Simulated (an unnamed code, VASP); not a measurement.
# One calculation of MnCrSb, two programs

```
Sb Mn Cr
1.0
     4.54508    0.00000    0.00000
    -2.27254    3.93616    0.00000
     0.00000    0.00000    5.53827
Sb Mn Cr
2 2 2
Direct
  0.32931 0.67189 0.24904
  0.65714 0.32681 0.74606
  0.00780 0.01018 0.50902
  0.00671 0.99242 0.99534
  0.30901 0.66039 0.75219
  0.66082 0.31727 0.25783
```

Change from the starting cell: atoms moved at random, drawn with an rms of 0.05 Å.

Alike in both runs: task single point; functional PBE; k mesh 7 × 7 × 5; occupations fermi-dirac, width 0.05 eV; collinear spin, ferromagnetic start.

|  | VASP | unnamed code |
| --- | --- | --- |
| version | VASP 6.6.1 | unnamed code |
| potentials or method | VASP PAW PBE potentials, release 64 (Sb, Mn_pv, Cr_pv) | unnamed-code PAW |
| plane-wave cutoff (eV) | 520 | 420 |
| valence electrons in the cell | 60 | 88 |

|  | VASP | unnamed code | unnamed code less VASP |
| --- | --- | --- | --- |
| gap on the k mesh at the Fermi level (eV) | none | none | - |
| pressure (GPa) | -0.7 | 2.1 | +2.72 |
| traceless stress, the component that is largest in VASP (GPa) | 1.34 | 2.42 | +1.084 |
| rms of the force components (eV/Å) | 0.337 | 0.311 | -0.0262 |
| net moment per atom (μB) | 1.94 | 0.14 | -1.805 |
| size of the moment on the site where the two differ most (μB) | 3.06 | 3.26 | +0.201 |

The net moments are unlike, so the other rows may belong to different states. Site moments also hang on the region over which each program counts them. Atom by atom the forces differ by 0.057 eV/Å (rms over components). A gap of «none» marks a metal or a gap that the smearing closes. VASP's potentials hold 60 valence electrons a cell and the unnamed code's 88, so a difference there can come from the potentials and not from the codes.

Neither program's run includes spin-orbit coupling.

Cost of the runs:

- unnamed code: 5.8 min of wall time on 2 threads of an Intel Xeon at 2.5 GHz (Skylake/Cascade Lake), started by `dft run input.yaml --threads 2 --pin off --max-ram 5120MiB --backend cpu --events-out ev --progress --plain --runs-dir out`.

Each time is that of a single run on a host shared with other jobs, which can slow it. A time includes anything else that the run computed. The unnamed code was a development build. These times show the scale of the cost.
